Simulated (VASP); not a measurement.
Set up this calculation in VASP 6.6.1, as the native input.

| Property | Result |
| --- | --- |
| Task | single point |
| Functional | PBE |
| Potentials or basis | VASP PAW PBE potentials, release 64 (Cs_sv) |
| Cutoff | 520 eV |
| k mesh | 10 × 10 × 10 |
| Occupations | fermi-dirac, width 0.05 eV |
| Spin | no spin polarisation |
| Dipole correction | no |
| Further INCAR settings | ALGO = Normal; EDIFF = 1e-06; NBANDS = 10 |

The structure of Cs lies in POSCAR:

```
Cs
1.0
    0.0000000000      3.8769736737      3.8769736737
    3.8769736737      0.0000000000      3.8769736737
    3.8769736737      3.8769736737      0.0000000000
Cs
1
Direct
    0.0000000000      0.0000000000      0.0000000000
```

This isn't the form of Cs at room conditions, which is bcc.

The input as run:

INCAR

```
SYSTEM = Cs
PREC     = Accurate       ! precision mode
ENCUT    = 520            ! plane-wave cutoff, eV
EDIFF    = 1E-6           ! SCF threshold, eV
ISMEAR   = -1             ! smearing method
SIGMA    = 0.05           ! smearing width, eV
LREAL    = .FALSE.        ! projectors in reciprocal space
LASPH    = .TRUE.         ! aspherical terms in the spheres
NELM     = 80             ! most SCF steps
ALGO     = Normal         ! electronic algorithm
ISIF     = 2              ! what is computed and relaxed
LWAVE    = .FALSE.        ! write WAVECAR
LCHARG   = .FALSE.        ! write CHGCAR
GGA      = PE             ! functional
NBANDS   = 10             ! bands
```

KPOINTS

```
Automatic mesh
0
G
  10 10 10
  0 0 0
```

Potentials or basis: VASP PAW PBE potentials, release 64 (Cs_sv).

Launch:

```bash
$ cat potpaw_PBE.64/Cs_sv/POTCAR > POTCAR
$ mpirun -np 1 vasp_std > vasp.out
```

Results of the run:

| Item | Value |
| --- | --- |
| Pressure | 0.0 GPa |
| Band gap on the k mesh | zero (an odd number of electrons rules out a gap without spin polarisation) |

Caveat: spin-orbit coupling is left out, which moves the levels of the heavy elements.

Wall time 68 s on 1 thread of Oxide Virtual Turin-like Processor, on a shared host, peak memory 0.22 GiB.
